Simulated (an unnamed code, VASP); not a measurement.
**Two plane-wave programs on Sr7CrO8**

The input INCAR:

```
PREC = Accurate ; ENCUT = 700
EDIFF = 1E-6 ; ISMEAR = 0
SIGMA = 0.05 ; LREAL = Auto
LASPH = T ; NELM = 200
ALGO = Normal ; ISIF = 2
LWAVE = F ; LCHARG = F
ISPIN = 2 ; MAGMOM = 3.88 0 0 0 0 0 0 0.01 0 0 0.01 0 0 0.01 0 0
LORBIT = 11 ; LMAXMIX = 4
LDAU = T ; LDAUTYPE = 2
LDAUL = 2 -1 -1 ; LDAUU = 3 0 0
LDAUJ = 0 0 0 ; LDAUPRINT = 1
GGA = PS ; NBANDS = 84
GGA_COMPAT = F
```

Contents of KPOINTS:

```
Automatic mesh
0
Gamma
  3 3 3
```

File POSCAR:

```
Sr7CrO8
1.0
    0.0000000000      5.1613200000      5.1613200000
    5.1613200000      0.0000000000      5.1613200000
    5.1613200000      5.1613200000      0.0000000000
Cr Sr O
1 7 8
Direct
    1.0000000000      1.0000000000      1.0000000000
    1.0000000000      1.0000000000      0.5000000000
    0.0000000000      0.5000000000      0.0000000000
    0.0000000000      0.5000000000      0.5000000000
    0.5000000000      0.0000000000      0.0000000000
    0.5000000000      0.0000000000      0.5000000000
    0.5000000000      0.5000000000      0.0000000000
    0.5000000000      0.5000000000      0.5000000000
    0.2500000000      0.2500000000      0.2500000000
    0.2452790934      0.2452790934      0.7547209066
    0.2452790934      0.7547209066      0.2452790934
    0.2452790934      0.7547209066      0.7547209066
    0.7547209066      0.2452790934      0.2452790934
    0.7547209066      0.2452790934      0.7547209066
    0.7547209066      0.7547209066      0.2452790934
    0.7500000000      0.7500000000      0.7500000000
```

Input for the unnamed code:

```yaml
crystal:
  lattice:
    - [0.0, 5.16132, 5.16132]
    - [5.16132, 0.0, 5.16132]
    - [5.16132, 5.16132, 0.0]
  atoms:
    - { symbol: Cr, position: [1.0, 1.0, 1.0], spin: 4.0 }
    - { symbol: Sr, position: [1.0, 1.0, 0.5] }
    - { symbol: Sr, position: [0.0, 0.5, 0.0] }
    - { symbol: Sr, position: [0.0, 0.5, 0.5] }
    - { symbol: Sr, position: [0.5, 0.0, 0.0] }
    - { symbol: Sr, position: [0.5, 0.0, 0.5] }
    - { symbol: Sr, position: [0.5, 0.5, 0.0] }
    - { symbol: Sr, position: [0.5, 0.5, 0.5] }
    - { symbol: O, position: [0.25, 0.25, 0.25] }
    - { symbol: O, position: [0.2452790934, 0.2452790934, 0.7547209066] }
    - { symbol: O, position: [0.2452790934, 0.7547209066, 0.2452790934] }
    - { symbol: O, position: [0.2452790934, 0.7547209066, 0.7547209066] }
    - { symbol: O, position: [0.7547209066, 0.2452790934, 0.2452790934] }
    - { symbol: O, position: [0.7547209066, 0.2452790934, 0.7547209066] }
    - { symbol: O, position: [0.7547209066, 0.7547209066, 0.2452790934] }
    - { symbol: O, position: [0.75, 0.75, 0.75] }
basis:
  ecutwfc: 420
  ecutrho_ratio: 4
kpoints:
  mp_grid: { grid: [3, 3, 3] }
hamiltonian:
  xc: pbesol
  hubbard:
    sites:
      - { site: 0, l: d, u_eff: 3.0, starting_ns: [{ spin: up, occupation_matrix: s0up }, { spin: down, occupation_matrix: s0down }] }
    occupation_matrices:
      s0up:
        matrix:
          - [0.97, 0.0, 0.0, 0.0, 0.0]
          - [0.0, 0.02, 0.0, 0.0, 0.0]
          - [0.0, 0.0, 0.97, 0.0, 0.0]
          - [0.0, 0.0, 0.0, 0.97, 0.0]
          - [0.0, 0.0, 0.0, 0.0, 0.97]
      s0down:
        matrix:
          - [0.02, 0.0, 0.0, 0.0, 0.0]
          - [0.0, 0.02, 0.0, 0.0, 0.0]
          - [0.0, 0.0, 0.02, 0.0, 0.0]
          - [0.0, 0.0, 0.0, 0.02, 0.0]
          - [0.0, 0.0, 0.0, 0.0, 0.02]
    ns_hold: { iters: 12 }
scf:
  occupations: { method: gaussian, width: 0.05 }
  lower_state_search: "off"
  max_iter: 150
output:
  forces: true
  stress: true
  eigenvalues: true
  populations: true
  hubbard: { sites: [{ site: 0, l: d }] }
magnetization:
  spin_polarized: true
```

Alike in both runs: task single point; functional PBEsol; k mesh 3 × 3 × 3; occupations gaussian, width 0.05 eV; collinear spin; Hubbard terms Cr d U = 3.0 eV.

|  | VASP | unnamed code |
| --- | --- | --- |
| version | VASP 6.6.1 | unnamed code |
| potentials or method | VASP PAW PBE potentials, release 64 (Cr_sv, Sr_sv, O) | scalar-relativistic, plane waves, PAW |
| plane-wave cutoff (eV) | 700 | 420 |
| valence electrons in the cell | 132 | 132 |

```csv
,VASP,unnamed code,unnamed code less VASP
pressure (GPa),-5.6,-5.3,+0.36
"traceless stress, the component that is largest in VASP (GPa)",0.00,0.61,+0.608
rms of the force components (eV/Å),0.037,0.061,+0.0232
net moment per atom (μB),0.25,0.25,0.000
```

VASP's potentials were made for PBE, not for PBEsol. The programs project onto different local orbitals, so the same U acts differently, and such runs can settle in different states. Atom by atom the forces differ by 0.076 eV/Å (rms over components). The unnamed code's warnings: symmetry narrowed by occupation matrices.

How long it took:

|  | unnamed code | VASP |
| --- | --- | --- |
| wall time | 12 s | not given |
| run on | 4 threads | 1 core |
| processor | Intel Xeon Platinum 8488C (Sapphire Rapids) | Intel Xeon Platinum 8488C (Sapphire Rapids) |
| launch command | `dft run input.yaml --threads 4 --pin off --max-ram 8192MiB --backend cpu --events-out ev --progress --plain --runs-dir out` | `mpirun -np 1 vasp_std > vasp.out` |

Each run was timed once on a shared host, so it is rough. A time includes anything else that the run computed. The unnamed code was a development build.
